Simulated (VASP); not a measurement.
# Bi4Te (P-43m) in VASP: a series of runs

Bi4Te is run at these levels: PBE; tasks: relaxation of cell and atoms.

Program: VASP 6.6.1. These are calculated values, not measurements. Logs are shortened: lines on timing, memory, paths and dates and some standing lists are left out, and cuts for length are marked.

### Step 1. The cell of the first run

It takes space group P-43m (No. 215, cubic). Conventional cell: a = 5.576 Å, b = 5.576 Å, c = 5.576 Å, α = 90.00°, β = 90.00°, γ = 90.00°. Bi (site symmetry 3m) has 1 Te at 2.41 Å within 3.2 Å. Within 3.2 Å of Te (site symmetry -43m) lie 4 Bi at 2.41 Å.

The cell was generated, and may not be a known phase.

### Step 2. Relaxation of cell and atoms, PBE

INCAR reads:

```
PREC = Accurate
ENCUT = 600
EDIFF = 1E-6
ISMEAR = 0
SIGMA = 0.1
LREAL = False
LASPH = True
NELM = 80
ALGO = Normal
ISIF = 3
LWAVE = False
LCHARG = False
GGA = PE
IBRION = 2
NSW = 90
EDIFFG = -0.04
```

KPOINTS reads:

```
regular mesh
0
Gamma
  4 4 4
```

POSCAR reads:

```
Bi4Te
1.0
    5.5755016500      0.0000000000      0.0000000000
    0.0000000000      5.5755016500      0.0000000000
    0.0000000000      0.0000000000      5.5755016500
Bi Te
4 1
Direct
    0.2500000000      0.2500000000      0.2500000000
    0.7500000000      0.7500000000      0.2500000000
    0.2500000000      0.7500000000      0.7500000000
    0.7500000000      0.2500000000      0.7500000000
    0.0000000000      0.0000000000      0.0000000000
```

Potentials or basis: VASP PAW PBE potentials, release 64 (Bi_d, Te).

Started as:

```sh
$ cat potpaw_PBE.64/Bi_d/POTCAR potpaw_PBE.64/Te/POTCAR > POTCAR
$ mpirun -np 1 vasp_std > vasp.out
```

OUTCAR:

```text
PREC = Accurate
   ENCUT = 600
   EDIFF = 1E-6
   ISMEAR = 0
   LREAL = False
   LASPH = True
   NELM = 80
   ISIF = 3
   GGA = PE
   IBRION = 2
   NSW = 90
   EDIFFG = -0.04

 ion  position               nearest neighbor table
   1  0.250  0.250  0.250-   5 2.41
   2  0.750  0.750  0.250-   5 2.41
   3  0.250  0.750  0.750-   5 2.41
   4  0.750  0.250  0.750-   5 2.41
   5  0.000  0.000  0.000-   1 2.41   2 2.41   3 2.41   4 2.41

  LATTYP: Found a simple cubic cell.
 ALAT       =     5.5755016500

  Lattice vectors:

 A1 = (   5.5755016500,   0.0000000000,   0.0000000000)
 A2 = (   0.0000000000,   5.5755016500,   0.0000000000)
 A3 = (   0.0000000000,   0.0000000000,   5.5755016500)

Analysis of symmetry for initial positions (statically):
=====================================================================
 Subroutine PRICEL returns:
 Original cell was already a primitive cell.

 Routine SETGRP: Setting up the symmetry group for a
 simple cubic supercell.

 Subroutine GETGRP returns: Found 24 space group operations
 (whereof 24 operations were pure point group operations)
 out of a pool of 48 trial point group operations.

The static configuration has the point symmetry T_d .

Analysis of symmetry for dynamics (positions and initial velocities):
=====================================================================
 Subroutine PRICEL returns:
 Original cell was already a primitive cell.

 Routine SETGRP: Setting up the symmetry group for a
 simple cubic supercell.

 Subroutine GETGRP returns: Found 24 space group operations
 (whereof 24 operations were pure point group operations)
 out of a pool of 48 trial point group operations.

The dynamic configuration has the point symmetry T_d .

 Subroutine INISYM returns: Found 24 space group operations
 (whereof 24 operations are pure point group operations),
 and found     1 'primitive' translations

----------------------------------------------------------------------------------------

                                     Primitive cell

  volume of cell :     173.3213

  direct lattice vectors                    reciprocal lattice vectors
     5.575501650  0.000000000  0.000000000     0.179356058  0.000000000  0.000000000
     0.000000000  5.575501650  0.000000000     0.000000000  0.179356058  0.000000000
     0.000000000  0.000000000  5.575501650     0.000000000  0.000000000  0.179356058

  length of vectors
     5.575501650  5.575501650  5.575501650     0.179356058  0.179356058  0.179356058

  position of ions in fractional coordinates (direct lattice)
     0.250000000  0.250000000  0.250000000
     0.750000000  0.750000000  0.250000000
     0.250000000  0.750000000  0.750000000
     0.750000000  0.250000000  0.750000000
     0.000000000  0.000000000  0.000000000

  ion indices of the primitive-cell ions
   primitive index   ion index
                 1           1
                 2           2
                 3           3
                 4           4
                 5           5

----------------------------------------------------------------------------------------

 KPOINTS: regular mesh

Automatic generation of k-mesh.
 Grid dimensions read from file:
 generate k-points for:    4    4    4

 Generating k-lattice:

  Cartesian coordinates                     Fractional coordinates (reciprocal lattice)
     0.044839015  0.000000000  0.000000000     0.250000000  0.000000000  0.000000000
     0.000000000  0.044839015  0.000000000     0.000000000  0.250000000  0.000000000
     0.000000000  0.000000000  0.044839015     0.000000000  0.000000000  0.250000000

  Length of vectors
     0.044839015  0.044839015  0.044839015

  Shift w.r.t. Gamma in fractional coordinates (k-lattice)
     0.000000000  0.000000000  0.000000000

 Subroutine IBZKPT returns following result:
 ===========================================

 Found     10 irreducible k-points:

 Following reciprocal coordinates:
            Coordinates               Weight
  0.000000  0.000000  0.000000      1.000000
  0.250000  0.000000  0.000000      6.000000
  0.500000  0.000000  0.000000      3.000000
  0.250000  0.250000  0.000000     12.000000
  0.500000  0.250000  0.000000     12.000000
  0.500000  0.500000  0.000000      3.000000
  0.250000  0.250000  0.250000      8.000000
  0.500000  0.250000  0.250000     12.000000
  0.500000  0.500000  0.250000      6.000000
  0.500000  0.500000  0.500000      1.000000
   k-points           NKPTS =     10   k-points in BZ     NKDIM =     10   number of bands    NBANDS=     39
   number of dos      NEDOS =    301   number of ions     NIONS =      5
   total plane-waves  NPLWV = 110592
   dimension x,y,z NGX =    48 NGY =   48 NGZ =   48
   dimension x,y,z NGXF=    96 NGYF=   96 NGZF=   96
   ions per type =               4   1
   NGX,Y,Z   is equivalent  to a cutoff of  14.31, 14.31, 14.31 a.u.
   NGXF,Y,Z  is equivalent  to a cutoff of  28.62, 28.62, 28.62 a.u.
 SYSTEM =  unknown system
   PREC   = accura    normal or accurate (medium, high low for compatibility)
   ISTART =      0    job   : 0-new  1-cont  2-samecut
   ICHARG =      2    charge: 1-file 2-atom 10-const
   ISPIN  =      1    spin polarized calculation?
   LNONCOLLINEAR =      F non collinear calculations
   LSORBIT =      F    spin-orbit coupling
   LASPH  =      T    aspherical Exc in radial PAW
   ENCUT  =  600.0 eV  44.10 Ry    6.64 a.u.  11.14 11.14 11.14*2*pi/ulx,y,z
   NELM   =     80;   NELMIN=  2; NELMDL= -5     # of ELM steps
   EDIFF  = 0.1E-05   stopping-criterion for ELM
   LREAL  =      F    real-space projection
   EDIFFG = -.4E-01   stopping-criterion for IOM
   NSW    =     90    number of steps for IOM
   IBRION =      2    ionic relax: 0-MD 1-quasi-New 2-CG
   NFREE  =      1    steps in history (QN), initial steepest desc. (CG)
   ISIF   =      3    stress and relaxation
   ISYM   =      2    0-nonsym 1-usesym 2-fastsym
   POTIM  = 0.5000    time-step for ionic-motion
   TEBEG  =    0.0;   TEEND  =   0.0 temperature during run
   PSTRESS=    0.0 pullay stress
   NELECT =      66.0000    total number of electrons
   NUPDOWN=      -1.0000    fix difference up-down
   EMIN   =  10.00;   EMAX   =-10.00  energy-range for DOS
   EFERMI =   0.00;   METHOD = LEGACY
   ISMEAR =     0;   SIGMA  =   0.10  broadening in eV -4-tet -1-fermi 0-gaus
   EFERMI_NEDOS =   21; number of points for ismear=-14 and -15
   IALGO  =     38    algorithm
   IMIX   =      4    mixing-type and parameters
     AMIX     =   0.40;   BMIX     =  1.00
     AMIX_MAG =   1.60;   BMIX_MAG =  1.00
  volume/ion in A,a.u.               =      34.66       233.93
  Fermi-wavevector in a.u.,A,eV,Ry     =   1.186603  2.242355 19.157374  1.408027
  Thomas-Fermi vector in A             =   2.322772
   LORBIT       =      0    0 simple, 1 ext, 2 COOP (PROOUT), +10 PAW based schemes
   GGA     = PE    functional components
   LHFCALC =     F    Hartree Fock is set to
   AEXX    =    0.0000 exact exchange contribution
   IVDW    =     0    specifies the selected vdW correction
   LEPSILON=     F    determine dielectric tensor
   LRPA    =     F    only Hartree local field effects (RPA)
 conjugate gradient relaxation of ions
 non-spin polarized calculation
 Gauss-broadening in eV      SIGMA  =   0.10
  energy-cutoff  :      600.00
  volume of cell :      173.32
 maximum number of plane-waves:      5832
 NGX is ok and might be reduce to    48

--------------------------------------- Ionic step        1  -------------------------------------------

 number of electron      65.9999981 magnetization

 Free energy of the ion-electron system (eV)
  ---------------------------------------------------
  ext. energy  EPLUGINS =         0.00000000
  ---------------------------------------------------
  free energy    TOTEN  =       -10.16318463 eV

  energy without entropy =      -10.14132211  energy(sigma->0) =      -10.15225337

------------------------ aborting loop because EDIFF is reached ----------------------------------------

  FORCE on cell =-STRESS in cart. coord.  units (eV):
  Direction    XX          YY          ZZ          XY          YZ          ZX
  --------------------------------------------------------------------------------------
  -------------------------------------------------------------------------------------
  Total       22.1434585     22.1434585     22.1434585      0.0000000      0.0000000     -0.0000000
  in kB      204.6935648    204.6935648    204.6935648      0.0000000      0.0000000     -0.0000000
  external PRESSURE =     204.6935648 kB  Pullay stress =       0.0000000 kB
[... 98 lines left out ...]
  FREE ENERGIE OF THE ION-ELECTRON SYSTEM (eV)
  ---------------------------------------------------
  free  energy   TOTEN  =       -15.3180796229 eV

  energy  without entropy=      -15.2810616908  energy(sigma->0) =      -15.29957066

 E-fermi :   5.4864     XC(G=0):  -9.0901

 val. band max:        5.4470577568   @ k =   0.5000   0.2500   0.2500
 cond. band min:       5.5172585754   @ k =   0.2500   0.2500   0.0000
 fundamental gap:      0.0702008187
 Fermi energy:         5.4863599710

 k-point     1 :       0.0000    0.0000    0.0000
  band No.  band energies     occupation
      1     -17.5025      2.00000
      2     -17.4114      2.00000
      3     -17.4114      2.00000
      4     -17.4112      2.00000
      5     -17.4112      2.00000
      6     -17.4112      2.00000
[... 409 lines left out ...]
     38       8.2307      0.00000
     39       8.2307      0.00000

[... ionic steps 4 to 13 ...]

--------------------------------------- Ionic step       14  -------------------------------------------

 number of electron      66.0000044 magnetization

------------------------ aborting loop because EDIFF is reached ----------------------------------------

  FORCE on cell =-STRESS in cart. coord.  units (eV):
  Direction    XX          YY          ZZ          XY          YZ          ZX
  --------------------------------------------------------------------------------------
  -------------------------------------------------------------------------------------
  Total       -0.0820820     -0.0820820     -0.0820820      0.0000000     -0.0000000     -0.0000000
  in kB       -0.6530486     -0.6530486     -0.6530486      0.0000000     -0.0000000     -0.0000000
  external PRESSURE =      -0.6530486 kB  Pullay stress =       0.0000000 kB
[... 63 lines left out ...]
  energy  without entropy=      -16.9592820763  energy(sigma->0) =      -16.97195047

--------------------------------------- Ionic step       16  -------------------------------------------

 number of electron      66.0000026 magnetization

 Free energy of the ion-electron system (eV)
  ---------------------------------------------------
  ext. energy  EPLUGINS =         0.00000000
  ---------------------------------------------------
  free energy    TOTEN  =       -16.98540317 eV

  energy without entropy =      -16.95918205  energy(sigma->0) =      -16.97229261

 E-fermi :   4.6745     XC(G=0):  -8.7542

 val. band max:        4.6082200969   @ k =   0.5000   0.2500   0.2500
 cond. band min:       4.7095922554   @ k =   0.2500   0.2500   0.0000
 fundamental gap:      0.1013721585
 Fermi energy:         4.6744558715

 k-point     1 :       0.0000    0.0000    0.0000
  band No.  band energies     occupation
      1     -18.1826      2.00000
      2     -18.1148      2.00000
      3     -18.1148      2.00000
      4     -18.1120      2.00000
      5     -18.1120      2.00000
      6     -18.1120      2.00000
[... 441 lines left out ...]
  FREE ENERGIE OF THE ION-ELECTRON SYSTEM (eV)
  ---------------------------------------------------
  free  energy   TOTEN  =       -16.9854031726 eV

  energy  without entropy=      -16.9591820525  energy(sigma->0) =      -16.97229261

 reached required accuracy - stopping structural energy minimisation
```

Run time: 9.8 min. Hardware: 1 thread of Intel Xeon Platinum 8488C (Sapphire Rapids), shared host; peak memory 0.37 GiB.

What came out:

- Free energy: -16.9854 eV
- Relaxed volume: 40.47 Å³/atom
- Relaxed cell: a = 5.871 Å, b = 5.871 Å, c = 5.871 Å, α = 90.00°, β = 90.00°, γ = 90.00°
- Space group after relaxing (to 0.1 Å): P-43m (No. 215)
- Energy gained by relaxing: 1364.4 meV/atom
- Ionic steps: 16
- Pressure after relaxing: 0.0 GPa
- Band gap on the k mesh: zero (bands 33 and 34 overlap by 0.96 eV)

The path:
```tsv
step	energy change (eV)	largest force (eV/Å)	pressure (GPa)	volume (Å³)
1	0.0000	8.2295	20.47	173.32
2	-3.2788	0.6854	-5.55	309.84
3	-5.1549	1.0578	-3.16	233.20
4	-5.1722	1.1417	-2.86	230.28
5	-5.1800	1.3112	-2.24	225.08
6	-5.7011	1.3741	-1.53	209.89
7	-6.2017	0.3481	6.12	168.43
8	-6.2883	1.1651	1.29	185.24
9	-6.3367	0.9722	2.59	179.25
10	-6.6402	0.3212	2.17	184.18
11	-6.7189	0.2250	2.63	187.85
12	-6.7954	0.2504	-1.09	208.26
13	-6.8198	0.1009	-0.01	201.11
14	-6.8197	0.1055	-0.07	201.38
15	-6.8214	0.0624	-0.06	201.87
16	-6.8222	0.0188	-0.04	202.36
```

Final structure:
```
Bi Te
1.0
     5.87097    0.00000    0.00000
     0.00000    5.87097    0.00000
     0.00000    0.00000    5.87097
Bi Te
4 1
Direct
  0.30868 0.30868 0.30868
  0.69132 0.69132 0.30868
  0.30868 0.69132 0.69132
  0.69132 0.30868 0.69132
  0.00000 0.00000 0.00000
```

Levels at points of the mesh, in eV from the Fermi level:
```tsv
k point	band 31	band 32	band 33	band 34	band 35	band 36
(0.00, 0.00, 0.00)	-2.40	0.10	0.10	0.10	1.04	1.04
(0.50, 0.00, 0.00)	-0.80	-0.37	-0.37	-0.22	0.43	1.35
(0.50, 0.50, 0.00)	-2.08	-1.75	0.51	0.75	1.44	1.44
(0.50, 0.50, 0.50)	-0.36	-0.36	0.73	0.73	2.50	2.50
```

Caveat: the volume moved by over 15 % at a fixed basis, so the end points are rough; spin-orbit coupling is left out, which moves the levels of the heavy elements.

### Step 3. Relaxation of cell and atoms, PBE

This run uses another cell than the first one, of 40.76 Å³/atom.

INCAR reads:

```
PREC = Accurate ; ENCUT = 600
EDIFF = 1E-6 ; ISMEAR = 0
SIGMA = 0.1 ; LREAL = False
LASPH = True ; NELM = 60
ALGO = Fast ; ISIF = 3
LWAVE = False ; LCHARG = False
GGA = PE ; IBRION = 2
NSW = 100 ; EDIFFG = -0.01
```

KPOINTS reads:

```
Automatic mesh
0
Gamma
  6 6 6
```

POSCAR reads:

```
Bi4Te
1.0
    5.8846458293      0.0000000000      0.0000000000
    0.0000000000      5.8846458293      0.0000000000
    0.0000000000      0.0000000000      5.8846458293
Bi Te
4 1
Direct
    0.3089567133      0.3089567133      0.3089567133
    0.6910432867      0.6910432867      0.3089567133
    0.3089567133      0.6910432867      0.6910432867
    0.6910432867      0.3089567133      0.6910432867
    0.0000000000      0.0000000000      0.0000000000
```

Potentials or basis: VASP PAW PBE potentials, release 64 (Bi_d, Te).

Started as:

```sh
$ cat potpaw_PBE.64/Bi_d/POTCAR potpaw_PBE.64/Te/POTCAR > POTCAR
$ mpirun -np 1 vasp_std > vasp.out
```

OUTCAR:

```text
PREC = Accurate
   ENCUT = 600
   EDIFF = 1E-6
   ISMEAR = 0
   LREAL = False
   LASPH = True
   NELM = 60
   ISIF = 3
   GGA = PE
   IBRION = 2
   NSW = 100
   EDIFFG = -0.01

 ion  position               nearest neighbor table
   1  0.309  0.309  0.309-   5 3.15   3 3.18   4 3.18   2 3.18
   2  0.691  0.691  0.309-   5 3.15   3 3.18   4 3.18   1 3.18
   3  0.309  0.691  0.691-   5 3.15   2 3.18   4 3.18   1 3.18
   4  0.691  0.309  0.691-   5 3.15   2 3.18   3 3.18   1 3.18
   5  0.000  0.000  0.000-   1 3.15   2 3.15   3 3.15   4 3.15

  LATTYP: Found a simple cubic cell.
 ALAT       =     5.8846458293

  Lattice vectors:

[... 187 lines left out ...]
  Direction    XX          YY          ZZ          XY          YZ          ZX
  --------------------------------------------------------------------------------------
  -------------------------------------------------------------------------------------
  Total        0.0236498      0.0236498      0.0236498      0.0000000      0.0000000      0.0000000
  in kB        0.1859415      0.1859415      0.1859415      0.0000000      0.0000000      0.0000000
  external PRESSURE =       0.1859415 kB  Pullay stress =       0.0000000 kB
[... 221 lines left out ...]
--------------------------------------- Ionic step        7  -------------------------------------------

 number of electron      65.9999989 magnetization

 Free energy of the ion-electron system (eV)
  ---------------------------------------------------
  ext. energy  EPLUGINS =         0.00000000
  ---------------------------------------------------
  free energy    TOTEN  =       -16.95087540 eV

  energy without entropy =      -16.89335294  energy(sigma->0) =      -16.92211417

 E-fermi :   4.5450     XC(G=0):  -8.6646

 val. band max:        4.5397519346   @ k =   0.1667   0.0000   0.0000
 cond. band min:       4.5459504229   @ k =   0.3333   0.1667   0.1667
 fundamental gap:      0.0061984883
 Fermi energy:         4.5449772760

 k-point     1 :       0.0000    0.0000    0.0000
  band No.  band energies     occupation
      1     -18.3471      2.00000
      2     -18.2797      2.00000
      3     -18.2797      2.00000
      4     -18.2766      2.00000
      5     -18.2766      2.00000
      6     -18.2766      2.00000
[... 861 lines left out ...]
  FREE ENERGIE OF THE ION-ELECTRON SYSTEM (eV)
  ---------------------------------------------------
  free  energy   TOTEN  =       -16.9508754014 eV

  energy  without entropy=      -16.8933529390  energy(sigma->0) =      -16.92211417

 reached required accuracy - stopping structural energy minimisation
```

Wall time 11 min (1 thread of Intel Xeon Platinum 8488C (Sapphire Rapids), shared host); peak memory 0.43 GiB.

Results:

```yaml
Free_energy: -16.9509 eV
Relaxed_volume: 41.19 Å³/atom
Relaxed_cell: a = 5.905 Å, b = 5.905 Å, c = 5.905 Å, α = 90.00°, β = 90.00°, γ = 90.00°
Space_group_after_relaxing_to_0.1_Å: P-43m (No. 215)
Energy_gained_by_relaxing: 0.5 meV/atom
Ionic_steps: 7
Pressure_after_relaxing: 0.0 GPa
Largest_force_after_relaxing: 0.005 eV/Å
Band_gap_on_the_k_mesh: zero (bands 33 and 34 overlap by 1.01 eV)
```

Forces in eV/Å, atoms in the order of the input:
```
Bi   0.003  0.003  0.003
Bi  -0.003 -0.003  0.003
Bi   0.003 -0.003 -0.003
Bi  -0.003  0.003 -0.003
Te   0.000  0.000  0.000
```

Step by step:
```csv
step,energy change (eV),largest force (eV/Å),pressure (GPa),volume (Å³)
1,0.0000,0.0703,0.02,203.78
2,-0.0009,0.0480,0.07,203.92
3,-0.0017,0.0162,0.14,204.13
4,-0.0013,0.0670,0.22,204.54
5,-0.0019,0.0051,0.14,204.26
6,-0.0025,0.0005,0.08,205.17
7,-0.0026,0.0046,-0.01,205.95
```

Final structure:
```xyz
5
Lattice="5.9054 0.0000 0.0000 0.0000 5.9054 0.0000 0.0000 0.0000 5.9054" Properties=species:S:1:pos:R:3 pbc="T T T"
Bi    1.8337    1.8337    1.8337
Bi    4.0718    4.0718    1.8337
Bi    1.8337    4.0718    4.0718
Bi    4.0718    1.8337    4.0718
Te    0.0000    0.0000    0.0000
```

Caveat: spin-orbit coupling is left out, which moves the levels of the heavy elements.

The gap in the log of VASP goes by the Fermi energy; the results here count the filled bands.